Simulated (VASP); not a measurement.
# CdS (Cm) in VASP: single point with LDA

Aim: the single point of CdS with LDA.

All numbers are computed with VASP 6.6.1; they aren't measurements. Logs are shortened: lines on timing, memory, paths and dates and some standing lists are left out, and cuts for length are marked.

## Step 1: The cell of the first run

The structure is monoclinic, space group Cm (No. 8). The conventional cell has a = 7.381 Å, b = 4.261 Å, c = 5.804 Å, α = 90.00°, β = 90.00°, γ = 90.00°. Cd (site symmetry m) has 3 S at 2.39 to 2.50 Å within 3.2 Å. S (site symmetry m) has 3 Cd at 2.39 to 2.50 Å within 3.2 Å.

## Step 2: Single point, LDA

File INCAR:

```
PREC = Accurate
ENCUT = 630
EDIFF = 1E-6
ISMEAR = 0
SIGMA = 0.05
LREAL = False
LASPH = True
NELM = 120
ALGO = Normal
ISIF = 2
LWAVE = False
LCHARG = False
NBANDS = 20
GGA_COMPAT = False
```

File KPOINTS:

```
Automatic mesh
0
Gamma
  9 9 6
```

File POSCAR:

```
CdS
1.0
    4.2611695877      0.0000000000      0.0000000000
   -2.1305847939      3.6902811128      0.0000000000
    0.0000000000      0.0000000000      5.8041729400
Cd S
1 1
Direct
    0.0000000000      0.0000000000      0.4426919200
    0.6463469861      0.3231734931      0.4345636154
```

Potentials or basis: VASP PAW LDA potentials, release 64 (Cd_sv_GW, S).

Run with:

```
cat potpaw_LDA.64/Cd_sv_GW/POTCAR potpaw_LDA.64/S/POTCAR > POTCAR
mpirun -np 1 vasp_std > vasp.out
```

OUTCAR:

```text
PREC = Accurate
   ENCUT = 630
   EDIFF = 1E-6
   ISMEAR = 0
   LREAL = False
   LASPH = True
   NELM = 120
   ISIF = 2

 ion  position               nearest neighbor table
   1  0.000  0.000  0.443-   2 2.39   2 2.50   2 2.50
   2  0.646  0.323  0.435-   1 2.39   1 2.50   1 2.50

  LATTYP: Found a hexagonal cell.
 ALAT       =     4.2611695877
 C/A-ratio  =     1.3621079426

  Lattice vectors:

 A1 = (   4.2611695877,   0.0000000000,   0.0000000000)
 A2 = (  -2.1305847939,   3.6902811128,   0.0000000000)
 A3 = (   0.0000000000,   0.0000000000,   5.8041729400)

Analysis of symmetry for initial positions (statically):
=====================================================================
 Subroutine PRICEL returns:
 Original cell was already a primitive cell.

 Routine SETGRP: Setting up the symmetry group for a
 hexagonal supercell.

 Subroutine GETGRP returns: Found  2 space group operations
 (whereof  2 operations were pure point group operations)
 out of a pool of 24 trial point group operations.

The static configuration has the point symmetry C_1h.

Analysis of symmetry for dynamics (positions and initial velocities):
=====================================================================
 Subroutine PRICEL returns:
 Original cell was already a primitive cell.

 Routine SETGRP: Setting up the symmetry group for a
 hexagonal supercell.

 Subroutine GETGRP returns: Found  2 space group operations
 (whereof  2 operations were pure point group operations)
 out of a pool of 24 trial point group operations.

The dynamic configuration has the point symmetry C_1h.

 Subroutine INISYM returns: Found  2 space group operations
 (whereof  2 operations are pure point group operations),
 and found     1 'primitive' translations

----------------------------------------------------------------------------------------

                                     Primitive cell

  volume of cell :      91.2701

  direct lattice vectors                    reciprocal lattice vectors
     4.261169588  0.000000000  0.000000000     0.234677353  0.135491033  0.000000000
    -2.130584794  3.690281113  0.000000000     0.000000000  0.270982066  0.000000000
     0.000000000  0.000000000  5.804172940     0.000000000  0.000000000  0.172289835

  length of vectors
     4.261169588  4.261169588  5.804172940     0.270982066  0.270982066  0.172289835

  position of ions in fractional coordinates (direct lattice)
     0.000000000  0.000000000  0.442691920
     0.646346986  0.323173493  0.434563615

  ion indices of the primitive-cell ions
   primitive index   ion index
                 1           1
                 2           2

----------------------------------------------------------------------------------------

 KPOINTS: Automatic mesh

Automatic generation of k-mesh.
 Grid dimensions read from file:
 generate k-points for:    9    9    6

 Generating k-lattice:

  Cartesian coordinates                     Fractional coordinates (reciprocal lattice)
     0.026075261  0.015054559  0.000000000     0.111111111 -0.000000000  0.000000000
     0.000000000  0.030109118  0.000000000     0.000000000  0.111111111  0.000000000
     0.000000000  0.000000000  0.028714973     0.000000000  0.000000000  0.166666667

  Length of vectors
     0.030109118  0.030109118  0.028714973

  Shift w.r.t. Gamma in fractional coordinates (k-lattice)
     0.000000000  0.000000000  0.000000000

 Subroutine IBZKPT returns following result:
 ===========================================

 Found    140 irreducible k-points:

 Following reciprocal coordinates:
            Coordinates               Weight
  0.000000  0.000000  0.000000      1.000000
  0.111111 -0.000000  0.000000      2.000000
  0.000000  0.111111  0.000000      4.000000
  0.222222 -0.000000  0.000000      2.000000
  0.000000  0.222222  0.000000      4.000000
  0.333333  0.000000  0.000000      2.000000
[... 16 lines left out ...]
 -0.222222 -0.444444  0.000000      4.000000
  0.444444  0.333333  0.000000      4.000000
 [... further k-points ...]
   k-points           NKPTS =    140   k-points in BZ     NKDIM =    140   number of bands    NBANDS=     20
   number of dos      NEDOS =    301   number of ions     NIONS =      2
   total plane-waves  NPLWV =  62208
   dimension x,y,z NGX =    36 NGY =   36 NGZ =   48
   dimension x,y,z NGXF=    72 NGYF=   72 NGZF=   96
   ions per type =               1   1
   NGX,Y,Z   is equivalent  to a cutoff of  14.05, 14.05, 13.75 a.u.
   NGXF,Y,Z  is equivalent  to a cutoff of  28.09, 28.09, 27.50 a.u.
 SYSTEM =  unknown system
   PREC   = accura    normal or accurate (medium, high low for compatibility)
   ISTART =      0    job   : 0-new  1-cont  2-samecut
   ICHARG =      2    charge: 1-file 2-atom 10-const
   ISPIN  =      1    spin polarized calculation?
   LNONCOLLINEAR =      F non collinear calculations
   LSORBIT =      F    spin-orbit coupling
   LASPH  =      T    aspherical Exc in radial PAW
   ENCUT  =  630.0 eV  46.30 Ry    6.80 a.u.   8.72  8.72 11.88*2*pi/ulx,y,z
   NELM   =    120;   NELMIN=  2; NELMDL= -5     # of ELM steps
   EDIFF  = 0.1E-05   stopping-criterion for ELM
   LREAL  =      F    real-space projection
   EDIFFG = 0.1E-04   stopping-criterion for IOM
   NSW    =      0    number of steps for IOM
   IBRION =     -1    ionic relax: 0-MD 1-quasi-New 2-CG
   NFREE  =      0    steps in history (QN), initial steepest desc. (CG)
   ISIF   =      2    stress and relaxation
   ISYM   =      2    0-nonsym 1-usesym 2-fastsym
   POTIM  = 0.5000    time-step for ionic-motion
   TEBEG  =    0.0;   TEEND  =   0.0 temperature during run
   PSTRESS=    0.0 pullay stress
   NELECT =      26.0000    total number of electrons
   NUPDOWN=      -1.0000    fix difference up-down
   EMIN   =  10.00;   EMAX   =-10.00  energy-range for DOS
   EFERMI =   0.00;   METHOD = LEGACY
   ISMEAR =     0;   SIGMA  =   0.05  broadening in eV -4-tet -1-fermi 0-gaus
   EFERMI_NEDOS =   21; number of points for ismear=-14 and -15
   IALGO  =     38    algorithm
   IMIX   =      4    mixing-type and parameters
     AMIX     =   0.40;   BMIX     =  1.00
     AMIX_MAG =   1.60;   BMIX_MAG =  1.00
  volume/ion in A,a.u.               =      45.64       307.96
  Fermi-wavevector in a.u.,A,eV,Ry     =   1.077184  2.035582 15.787174  1.160325
  Thomas-Fermi vector in A             =   2.213088
   LORBIT       =      0    0 simple, 1 ext, 2 COOP (PROOUT), +10 PAW based schemes
   GGA     = CA    functional components
   LHFCALC =     F    Hartree Fock is set to
   AEXX    =    0.0000 exact exchange contribution
   IVDW    =     0    specifies the selected vdW correction
   LEPSILON=     F    determine dielectric tensor
   LRPA    =     F    only Hartree local field effects (RPA)
 non-spin polarized calculation
 Gauss-broadening in eV      SIGMA  =   0.05
  energy-cutoff  :      630.00
  volume of cell :       91.27
 maximum number of plane-waves:      3294
   NGX = 17   NGY = 17   NGZ = 23

 number of electron      26.0000006 magnetization

 Free energy of the ion-electron system (eV)
  ---------------------------------------------------
  ext. energy  EPLUGINS =         0.00000000
  ---------------------------------------------------
  free energy    TOTEN  =        -6.61592390 eV

  energy without entropy =       -6.61592390  energy(sigma->0) =       -6.61592390

 E-fermi :  -0.8939     XC(G=0):  -6.6092

 val. band max:       -1.4379945085   @ k =   0.0000   0.0000   0.5000
 cond. band min:      -0.2697548654   @ k =   0.0000   0.0000   0.0000
 fundamental gap:      1.1682396431
 Fermi energy:        -0.8939269456

 k-point     1 :       0.0000    0.0000    0.0000
  band No.  band energies     occupation
      1    -102.2361      2.00000
      2     -63.6767      2.00000
      3     -63.5985      2.00000
      4     -63.5899      2.00000
      5     -13.1408      2.00000
      6      -9.2592      2.00000
[... 12 lines left out ...]
     19       9.1210      0.00000
     20      10.0646      0.00000

 k-point     2 :       0.1111   -0.0000    0.0000
  band No.  band energies     occupation
      1    -102.2362      2.00000
      2     -63.6767      2.00000
      3     -63.5986      2.00000
      4     -63.5899      2.00000
      5     -13.0967      2.00000
      6      -9.2458      2.00000
[... 12 lines left out ...]
     19       9.8728      0.00000
     20       9.9359      0.00000

 k-point     3 :       0.0000    0.1111    0.0000
  band No.  band energies     occupation
      1    -102.2362      2.00000
      2     -63.6767      2.00000
      3     -63.5986      2.00000
      4     -63.5899      2.00000
      5     -13.1019      2.00000
      6      -9.2444      2.00000
[... 12 lines left out ...]
     19       9.8750      0.00000
     20      10.0321      0.00000

 k-point     4 :       0.2222   -0.0000    0.0000
  band No.  band energies     occupation
      1    -102.2361      2.00000
      2     -63.6767      2.00000
      3     -63.5987      2.00000
      4     -63.5899      2.00000
      5     -12.9835      2.00000
      6      -9.1934      2.00000
[... 12 lines left out ...]
     19       9.6696      0.00000
     20       9.6968      0.00000

 k-point     5 :       0.0000    0.2222    0.0000
  band No.  band energies     occupation
      1    -102.2361      2.00000
      2     -63.6767      2.00000
      3     -63.5986      2.00000
      4     -63.5900      2.00000
      5     -13.0029      2.00000
      6      -9.1876      2.00000
[... 12 lines left out ...]
     19       9.5583      0.00000
     20       9.7252      0.00000
[... 353 lines left out ...]
      6      -9.1260      2.00000
[... 12 lines left out ...]
     19       7.5003      0.00000
     20       8.9928      0.00000

 k-point    22 :       0.3333    0.2222    0.0000
  band No.  band energies     occupation
      1    -102.2361      2.00000
      2     -63.6767      2.00000
      3     -63.5988      2.00000
      4     -63.5900      2.00000
      5     -12.7507      2.00000
      6      -8.9956      2.00000
[... 12 lines left out ...]
     19       7.2584      0.00000
     20       8.4148      0.00000

 k-point    23 :      -0.2222   -0.4444    0.0000
  band No.  band energies     occupation
      1    -102.2361      2.00000
      2     -63.6767      2.00000
      3     -63.5987      2.00000
      4     -63.5901      2.00000
      5     -12.7791      2.00000
      6      -9.0574      2.00000
[... 12 lines left out ...]
     19       7.2762      0.00000
     20       8.3298      0.00000

 k-point    24 :       0.4444    0.3333    0.0000
  band No.  band energies     occupation
      1    -102.2361      2.00000
      2     -63.6767      2.00000
      3     -63.5987      2.00000
      4     -63.5901      2.00000
      5     -12.7682      2.00000
      6      -9.0176      2.00000
[... 12 lines left out ...]
     19       7.3284      0.00000
     20       8.3476      0.00000

 [... further k-points ...]

------------------------ aborting loop because EDIFF is reached ----------------------------------------

  FORCE on cell =-STRESS in cart. coord.  units (eV):
  Direction    XX          YY          ZZ          XY          YZ          ZX
  --------------------------------------------------------------------------------------
  -------------------------------------------------------------------------------------
  Total       -1.7007656     -2.2829375     -0.1004664      0.5041757     -0.0136280     -0.0236041
  in kB      -29.8556433    -40.0752275     -1.7636103      8.8504196     -0.2392286     -0.4143512
  external PRESSURE =     -23.8981604 kB  Pullay stress =       0.0000000 kB

 VOLUME and BASIS-vectors are now :
 -----------------------------------------------------------------------------
  energy-cutoff  :      630.00
  volume of cell :       91.27
      direct lattice vectors                 reciprocal lattice vectors
     4.261169588  0.000000000  0.000000000     0.234677353  0.135491033  0.000000000
    -2.130584794  3.690281113  0.000000000     0.000000000  0.270982066  0.000000000
     0.000000000  0.000000000  5.804172940     0.000000000  0.000000000  0.172289835

 POSITION                                       TOTAL-FORCE (eV/Angst)
 -----------------------------------------------------------------------------------
      0.00000      0.00000      2.56946        -0.499779     -0.288547     -0.023257
      2.06565      1.19260      2.52228         0.499779      0.288547      0.023257
 -----------------------------------------------------------------------------------
    total drift:                               -0.000266     -0.000155     -0.000018

  FREE ENERGIE OF THE ION-ELECTRON SYSTEM (eV)
  ---------------------------------------------------
  free  energy   TOTEN  =        -6.6159239025 eV

  energy  without entropy=       -6.6159239025  energy(sigma->0) =       -6.61592390
```

Run time: 2.2 min. Hardware: 1 thread of Intel Xeon 6975P-C (Granite Rapids), shared host; peak memory 0.5 GiB.

What came out:

- Free energy: -6.6159 eV
- Pressure: -2.4 GPa
- Largest force: 0.578 eV/Å
- Band gap on the k mesh: 1.17 eV

Forces on the atoms (eV/Å):
```
Cd  -0.500 -0.289 -0.023
S    0.500  0.289  0.023
```

Caveat: the cell differs from its parent crystal (all S atoms moved +0.075 Å, as atom 2 towards its neighbour atom 1 (Cd) at 2.461 Å).
